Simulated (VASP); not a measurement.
# MgO (Fm-3m) in VASP: further runs, part 2 of 2

VASP 6.6.1. The steps go on from the part before.

### 3 Single point, r2SCAN

Contents of POSCAR:

```
MgO
1.0
    0.0000000000      2.1790000000      2.1790000000
    2.1790000000      0.0000000000      2.1790000000
    2.1790000000      2.1790000000      0.0000000000
Mg O
1 1
Direct
    0.0000000000      0.0000000000      0.0000000000
    0.5000000000      0.5000000000      0.5000000000
```

Contents of INCAR.step1:

```
  PREC = Accurate
  ENCUT = 660
  ISMEAR = 0
  SIGMA = 0.01
  LREAL = False
  LASPH = True
  NELM = 120
  NBANDS = 11
  GGA = PE
  ALGO = Normal
  EDIFF = 1E-5
  LWAVE = True
  LCHARG = False
  GGA_COMPAT = False
```

Contents of INCAR.step2:

```
  PREC = Accurate
  ENCUT = 660
  EDIFF = 1E-6
  ISMEAR = 0
  SIGMA = 0.01
  LREAL = False
  LASPH = True
  NELM = 120
  ALGO = Normal
  ISIF = 2
  LWAVE = False
  LCHARG = True
  METAGGA = R2SCAN
  LMIXTAU = True
  LELF = True
  LVHAR = True
  NBANDS = 11
  ISTART = 1
  GGA_COMPAT = False
```

Contents of KPOINTS:

```
regular mesh
0
Gamma
  8 8 8
```

Potentials or basis: VASP PAW PBE potentials, release 64 (Mg, O).

Run with:

```bash
cat potpaw_PBE.64/Mg/POTCAR potpaw_PBE.64/O/POTCAR > POTCAR
cp INCAR.step1 INCAR
mpirun -np 1 vasp_std > vasp.out
cp INCAR.step2 INCAR
mpirun -np 1 vasp_std > vasp.out
```

OUTCAR:

```text
PREC = Accurate
   ENCUT = 660
   EDIFF = 1E-6
   ISMEAR = 0
   LREAL = False
   LASPH = True
   NELM = 120
   ISIF = 2
   METAGGA = R2SCAN
   ISTART = 1

 ion  position               nearest neighbor table
   1  0.000  0.000  0.000-   2 2.18   2 2.18   2 2.18   2 2.18   2 2.18   2 2.18
   2  0.500  0.500  0.500-   1 2.18   1 2.18   1 2.18   1 2.18   1 2.18   1 2.18

  LATTYP: Found a face centered cubic cell.
 ALAT       =     4.3580000000

  Lattice vectors:

 A1 = (   0.0000000000,   2.1790000000,   2.1790000000)
 A2 = (   2.1790000000,   0.0000000000,   2.1790000000)
 A3 = (   2.1790000000,   2.1790000000,   0.0000000000)

Analysis of symmetry for initial positions (statically):
=====================================================================
 Subroutine PRICEL returns:
 Original cell was already a primitive cell.

 Routine SETGRP: Setting up the symmetry group for a
 face centered cubic supercell.

 Subroutine GETGRP returns: Found 48 space group operations
 (whereof 48 operations were pure point group operations)
 out of a pool of 48 trial point group operations.

The static configuration has the point symmetry O_h .

Analysis of symmetry for dynamics (positions and initial velocities):
[... 172 lines left out ...]
      4       2.0657      2.00000
      5       6.7019      0.00000
      6      18.2958      0.00000
      7      18.2958      0.00000
      8      18.2958      0.00000
      9      22.1562      0.00000
     10      23.8199      0.00000
     11      23.8199      0.00000
[... 309 lines left out ...]
 k-point    24 :      -0.3750    0.2500    0.1250
  band No.  band energies     occupation
      1     -14.5094      2.00000
      2      -1.5441      2.00000
      3       0.3423      2.00000
      4       1.1900      2.00000
      5      11.9473      0.00000
      6      14.3643      0.00000
      7      15.6411      0.00000
      8      18.9101      0.00000
      9      22.6071      0.00000
     10      24.1606      0.00000
     11      28.1161      0.00000

 [... further k-points ...]

------------------------ aborting loop because EDIFF is reached ----------------------------------------

  FORCE on cell =-STRESS in cart. coord.  units (eV):
  Direction    XX          YY          ZZ          XY          YZ          ZX
  --------------------------------------------------------------------------------------
  -------------------------------------------------------------------------------------
  Total       -2.0275315     -2.0275315     -2.0275315     -0.0000000      0.0000000      0.0000000
  in kB     -156.9916331   -156.9916331   -156.9916331     -0.0000000      0.0000000      0.0000000
  external PRESSURE =    -156.9916331 kB  Pullay stress =       0.0000000 kB

 VOLUME and BASIS-vectors are now :
 -----------------------------------------------------------------------------
  energy-cutoff  :      660.00
  volume of cell :       20.69
      direct lattice vectors                 reciprocal lattice vectors
     0.000000000  2.179000000  2.179000000    -0.229463056  0.229463056  0.229463056
     2.179000000  0.000000000  2.179000000     0.229463056 -0.229463056  0.229463056
     2.179000000  2.179000000  0.000000000     0.229463056  0.229463056 -0.229463056

 POSITION                                       TOTAL-FORCE (eV/Angst)
 -----------------------------------------------------------------------------------
      0.00000      0.00000      0.00000         0.000000     -0.000000      0.000000
      2.17900      2.17900      2.17900        -0.000000      0.000000     -0.000000
 -----------------------------------------------------------------------------------
    total drift:                                0.000000      0.000000      0.000000

  FREE ENERGIE OF THE ION-ELECTRON SYSTEM (eV)
  ---------------------------------------------------
  free  energy   TOTEN  =       -16.0504712166 eV

  energy  without entropy=      -16.0504712166  energy(sigma->0) =      -16.05047122
```

OUTCAR.step1:

```text
PREC = Accurate
   ENCUT = 660
   ISMEAR = 0
   LREAL = False
   LASPH = True
[... 558 lines left out ...]
      0.00000      0.00000      0.00000        -0.000000      0.000000      0.000000
      2.17900      2.17900      2.17900         0.000000     -0.000000     -0.000000
 -----------------------------------------------------------------------------------
    total drift:                                0.000000      0.000000      0.000000

  FREE ENERGIE OF THE ION-ELECTRON SYSTEM (eV)
  ---------------------------------------------------
  free  energy   TOTEN  =       -11.8665730194 eV

  energy  without entropy=      -11.8665730194  energy(sigma->0) =      -11.86657302
```

Wall time 31 s (1 thread of Intel Xeon 8481C, shared host); peak memory 0.17 GiB.

Results:

```yaml
Free_energy: -16.0505 eV
Pressure: -15.7 GPa
Band_gap_on_the_k_mesh: 4.64 eV
```

Levels at points of the mesh, in eV from the valence-band top:
```csv
k point,band 2,band 3,band 4,band 5,band 6,band 7
"(0.00, 0.00, 0.00)",0.00,0.00,0.00,4.64,16.23,16.23
"(0.50, 0.00, 0.00)",-4.17,-0.57,-0.57,8.14,12.61,16.36
"(0.50, 0.50, 0.00)",-3.69,-1.23,-1.23,9.87,9.96,13.18
```

Caveat: the cell stands under tension; the PAW data sets were made with another functional, which shifts forces and pressure a little.

### 4 Single point, r2SCAN

POSCAR is that of step 3.

Contents of INCAR.step1:

```
SYSTEM = MgO
ALGO = Normal
EDIFF = 1E-5
ENCUT = 660
GGA = PE
GGA_COMPAT = .False.
ISMEAR = -5
LASPH = .True.
LCHARG = .False.
LREAL = .False.
LWAVE = .True.
NBANDS = 11
NELM = 120
PREC = Accurate
SIGMA = 0.1
```

Contents of INCAR.step2:

```
SYSTEM = MgO
ALGO = Normal
EDIFF = 1E-6
ENCUT = 660
GGA_COMPAT = .False.
ISIF = 2
ISMEAR = -5
ISTART = 1
LASPH = .True.
LCHARG = .False.
LMIXTAU = .True.
LREAL = .False.
LWAVE = .False.
METAGGA = R2SCAN
NBANDS = 11
NELM = 120
PREC = Accurate
SIGMA = 0.1
```

Contents of KPOINTS:

```
k-points
0
Gamma
  8 8 8
  0 0 0
```

Run with:

```bash
cat potpaw_PBE.64/Mg/POTCAR potpaw_PBE.64/O/POTCAR > POTCAR
cp INCAR.step1 INCAR
mpirun -np 1 vasp_std > vasp.out
cp INCAR.step2 INCAR
mpirun -np 1 vasp_std > vasp.out
```

Wall time 74 s (1 thread of Intel Xeon 8481C, shared host); peak memory 0.17 GiB.

It converged, with:

| Property | Result |
| --- | --- |
| Free energy | -16.0505 eV |
| Pressure | -15.7 GPa |
| Band gap on the k mesh | 4.64 eV |

Levels at points of the mesh, in eV from the valence-band top:
| k point | band 1 | band 2 | band 3 | band 4 | band 5 | band 6 | band 7 | band 8 | band 9 |
| --- | --- | --- | --- | --- | --- | --- | --- | --- | --- |
| (0.00, 0.00, 0.00) | -17.71 | 0.00 | 0.00 | 0.00 | 4.64 | 16.23 | 16.23 | 16.23 | 20.09 |
| (0.50, 0.00, 0.00) | -16.70 | -4.17 | -0.57 | -0.57 | 8.14 | 12.61 | 16.36 | 16.36 | 20.83 |
| (0.50, 0.50, 0.00) | -16.48 | -3.69 | -1.23 | -1.23 | 9.87 | 9.96 | 13.18 | 18.80 | 18.80 |

Caveat: the cell stands under tension; the PAW data sets were made with another functional, which shifts forces and pressure a little. r2SCAN opens gaps a little over a GGA but as a rule still falls short of measured ones.

### 5 The runs side by side

| smearing | gap on the mesh (eV) | pressure (GPa) |
| --- | --- | --- |
| gaussian 0.02 eV | 4.64 | -15.7 |
| gaussian 0.01 eV | 4.64 | -15.7 |
| tetrahedron | 4.64 | -15.7 |

Alike in all rows: task single point; level r2SCAN; potentials or basis VASP PAW PBE potentials, release 64 (Mg, O); no spin polarisation; cell as given; k mesh 8 × 8 × 8; cutoff (eV) 660.

Caveats: the cell stands under tension; the PAW data sets were made with another functional, which shifts forces and pressure a little.

Absolute energies hang on the potentials; compare differences alone.
